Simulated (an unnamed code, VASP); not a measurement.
SrSi4: VASP beside the unnamed code

The input INCAR:

```
SYSTEM = SrSi4
  PREC = Accurate
  ENCUT = 600
  EDIFF = 1E-7
  ISMEAR = 0
  SIGMA = 0.1
  LREAL = .False.
  LASPH = .True.
  NELM = 100
  ALGO = Normal
  ISIF = 3
  LWAVE = .False.
  LCHARG = .False.
  GGA = PE
  IBRION = 2
  NSW = 90
  EDIFFG = -0.04
```

File KPOINTS:

```
Automatic mesh
0
Gamma
  6 6 6
  0 0 0
```

File POSCAR:

```
SrSi4
1.0
    1.7285443900     -5.6664892300      0.0000000000
    1.7285443900      5.6664892300      0.0000000000
    0.0000000000      0.0000000000      3.5958592300
Sr Si
1 4
Direct
    0.5000000000      0.5000000000      0.0000000000
    0.0940261200      0.9059738800      0.5000000000
    0.9059738800      0.0940261200      0.5000000000
    0.1949989000      0.8050011000      0.0000000000
    0.8050011000      0.1949989000      0.0000000000
```

Input for the unnamed code:

```yaml
crystal:
  lattice:
    - [1.72854439, -5.66648923, 0.0]
    - [1.72854439, 5.66648923, 0.0]
    - [0.0, 0.0, 3.59585923]
  atoms:
    - { symbol: Sr, position: [0.5, 0.5, 0.0] }
    - { symbol: Si, position: [0.09402612, 0.90597388, 0.5] }
    - { symbol: Si, position: [0.90597388, 0.09402612, 0.5] }
    - { symbol: Si, position: [0.1949989, 0.8050011, 0.0] }
    - { symbol: Si, position: [0.8050011, 0.1949989, 0.0] }
basis:
  ecutwfc: 420
kpoints:
  mp_grid: { grid: [6, 6, 6] }
hamiltonian:
  xc: pbe
scf:
  occupations: { method: gaussian, width: 0.1 }
  lower_state_search: "off"
output:
  forces: true
  stress: true
  eigenvalues: true
relax:
  adjacent_minimum: "off"
  f_tol: 0.04
  max_steps: 70
  cell: { stress_tol: 0.4 }
```

Alike in both runs: task relaxation of cell and atoms; functional PBE; k mesh 6 × 6 × 6; occupations gaussian, width 0.1 eV; no spin polarisation.

```csv
,VASP,unnamed code
version,VASP 6.6.1,unnamed code
potentials or method,"VASP PAW PBE potentials, release 64 (Sr_sv, Si)","scalar-relativistic, plane waves, PAW"
plane-wave cutoff (eV),600,420
valence electrons in the cell,26,26
```

|  | VASP | unnamed code | unnamed code less VASP |
| --- | --- | --- | --- |
| gap on the k mesh at the Fermi level, each at its own relaxed structure (eV) | none | none | - |
| relaxed volume (Å³/atom) | 21.77 | 21.77 | +0.003 |
| relaxed length of the cell vector where the two differ most in proportion (Å) | 3.960 | 3.970 | +0.0102 |

A gap of «none» marks a metal or a gap that the smearing closes.

Noted on VASP's run: the volume moved by over 15 %.

Cost of the runs:

|  | VASP | unnamed code |
| --- | --- | --- |
| wall time | not given | 125 s |
| run on | 1 core | 1 thread |
| processor | virtual AMD Turin | Intel Xeon Platinum 8259CL (Skylake/Cascade Lake) |
| launch command | `mpirun -np 1 vasp_std > vasp.out` | `dft run input.yaml --threads 1 --pin off --max-ram 2560MiB --backend cpu --events-out ev --progress --plain --runs-dir out` |

Each run was timed once on a shared host, so it is rough. The unnamed code's time covers its whole relaxation, of 15 steps. The unnamed code was a development build. These times show the scale of the cost.
